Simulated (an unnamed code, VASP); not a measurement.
One calculation of Mg2C, two programs

File POSCAR:

```
Mg2C
1.0
    0.0000000000      2.7109426088      2.7109426088
    2.5854259660      0.0000000000      2.7109426088
    2.5854259660      2.7109426088      0.0000000000
C Mg
1 2
Direct
    0.0000000000      0.0000000000      0.0000000000
    0.2500000000      0.2500000000      0.2500000000
    0.7500000000      0.7500000000      0.7500000000
```

File INCAR.step1:

```
SYSTEM = Mg2C
ALGO = Normal
EDIFF = 1E-5
ENCUT = 660
GGA = PE
GGA_COMPAT = .False.
ISMEAR = 0
LASPH = .True.
LCHARG = .False.
LREAL = .False.
LWAVE = .True.
NBANDS = 11
NELM = 120
PREC = Accurate
SIGMA = 0.01
```

The input INCAR.step2:

```
SYSTEM = Mg2C
ALGO = Normal
EDIFF = 1E-6
ENCUT = 660
GGA_COMPAT = .False.
ISIF = 2
ISMEAR = 0
ISTART = 1
LASPH = .True.
LCHARG = .False.
LMIXTAU = .True.
LREAL = .False.
LWAVE = .False.
METAGGA = R2SCAN
NBANDS = 11
NELM = 120
PREC = Accurate
SIGMA = 0.01
```

The input KPOINTS:

```
k-points
0
Gamma
  8 8 8
  0 0 0
```

Input for the unnamed code:

```yaml
crystal:
  lattice:
    - [0.0, 2.7109426088, 2.7109426088]
    - [2.585425966, 0.0, 2.7109426088]
    - [2.585425966, 2.7109426088, 0.0]
  atoms:
    - { symbol: C, position: [0.0, 0.0, 0.0] }
    - { symbol: Mg, position: [0.25, 0.25, 0.25] }
    - { symbol: Mg, position: [0.75, 0.75, 0.75] }
kpoints:
  mp_grid: { grid: [8, 8, 8] }
  band_path:
    path:
      - [0.0, 0.0, 0.0]
      - [0.5, 0.0, 0.5]
      - [0.625, 0.25, 0.625]
      - [0.375, 0.375, 0.75]
      - [0.5, 0.5, 0.5]
      - [0.5, 0.25, 0.75]
      - [0.0, 0.5, 0.5]
    npoints: 1
hamiltonian:
  xc: r2scan
scf:
  occupations: { method: fixed }
  n_extra_bands: 4
output:
  forces: true
  stress: true
  eigenvalues: true
  write_density: true
  write_potential: true
  elf: true
  volumetric_format: npy
```

Change from the starting cell: uniaxial_x strain -4.6%.

Alike in both runs: task single point; functional r2SCAN; k mesh 8 × 8 × 8; no spin polarisation.

```csv
,VASP,unnamed code
version,VASP 6.6.1,unnamed code
potentials or method,"VASP PAW PBE potentials, release 64 (C, Mg)","plane waves, PAW"
plane-wave cutoff (eV),660,500
occupations,"gaussian, width 0.01 eV",fixed
valence electrons in the cell,8,24
```

The unnamed code gave:

* gap on the k mesh at the Fermi level (eV): 0.89
* pressure (GPa): 5.2
* traceless stress, the component that is largest in VASP (GPa): 10.09

Which values does VASP return?

gap on the k mesh at the Fermi level (eV): 0.88; pressure (GPa): 4.8; traceless stress, the component that is largest in VASP (GPa): 10.16.

VASP's potentials were made for PBE, not for r2SCAN. VASP's potentials hold 8 valence electrons a cell and the unnamed code's 24, so a difference there can come from the potentials and not from the codes.

Cost of the runs:

- unnamed code: 6.8 s of wall time on 4 threads (processor not recorded), started by `dft run input.yaml --threads 4 --pin off --max-ram 3686MiB --backend cpu --events-out ev --progress --plain --runs-dir out`.

Each run was timed once on a host shared with other jobs, which can slow it. A run may also have computed things that aren't shown. The unnamed code was a development build.
